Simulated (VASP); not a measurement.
## C: relaxation of cell and atoms with PBE

Crystal: C.

```
CELL_PARAMETERS angstrom
0.00000 1.77777 1.77777
1.77777 0.00000 1.77777
1.77777 1.77777 0.00000
ATOMIC_POSITIONS crystal
C 0.00000 0.00000 0.00000
C 0.25000 0.25000 0.25000
```

```
Program                : VASP 6.6.1
Task                   : relaxation of cell and atoms
Functional             : PBE
Potentials or basis    : VASP PAW PBE potentials, release 64 (C)
Cutoff                 : 600 eV
k mesh                 : 24 × 24 × 24
Occupations            : gaussian, width 0.02 eV
Spin                   : no spin polarisation
Target pressure        : 8 GPa
Dipole correction      : no
Further INCAR settings : ALGO = Normal; EDIFF = 1e-07; IBRION = 2; EDIFFG = -0.004; NSW = 70; ISIF = 3
```

The relaxed volume is 5.59 Å³/atom, the relaxed cell is a = 2.511 Å, b = 2.511 Å, c = 2.511 Å, α = 60.00°, β = 60.00°, γ = 60.00° and the space group after relaxing (to 0.1 Å) is Fd-3m (No. 227). The energy change on relaxing (the run minimises the enthalpy) is +1.1 meV/atom and the ionic steps are 3. The pressure after relaxing is 8.0 GPa and the band gap on the k mesh is 4.16 eV (least direct gap 5.63 eV).

The path:
```csv
step,energy change (eV),largest force (eV/Å),pressure (GPa),volume (Å³)
1,0.0000,0.0000,6.03,11.24
2,0.0058,0.0000,10.67,11.12
3,0.0021,0.0000,8.01,11.19
```

Final structure:
```cif
data_structure
_symmetry_space_group_name_H-M 'P 1'
_symmetry_Int_Tables_number 1
_cell_length_a 2.5105
_cell_length_b 2.5105
_cell_length_c 2.5105
_cell_angle_alpha 60.000
_cell_angle_beta 60.000
_cell_angle_gamma 60.000
_cell_volume 11.19
loop_
_atom_site_label
_atom_site_type_symbol
_atom_site_fract_x
_atom_site_fract_y
_atom_site_fract_z
_atom_site_occupancy
C1 C 0.00000 0.00000 0.00000 1
C2 C 0.25000 0.25000 0.25000 1
```

Levels at points of the mesh, in eV from the valence-band top:
| k point | band 1 | band 2 | band 3 | band 4 | band 5 | band 6 | band 7 | band 8 |
| --- | --- | --- | --- | --- | --- | --- | --- | --- |
| (0.00, 0.00, 0.00) | -21.66 | 0.00 | 0.00 | 0.00 | 5.63 | 5.63 | 5.63 | 13.65 |
| (0.50, 0.00, 0.00) | -15.81 | -13.53 | -2.84 | -2.84 | 8.52 | 8.52 | 9.04 | 15.82 |
| (0.50, 0.50, 0.00) | -12.86 | -12.86 | -6.38 | -6.38 | 4.79 | 4.79 | 17.01 | 17.01 |

Run time: 98 s on 1 thread of Intel(R) Xeon(R) Processor (Emerald Rapids), on a shared host, peak memory 0.14 GiB.

Caveat: the cell is relaxed towards a set pressure, so the run minimises the enthalpy, not the energy. A k mesh can miss the band edges.
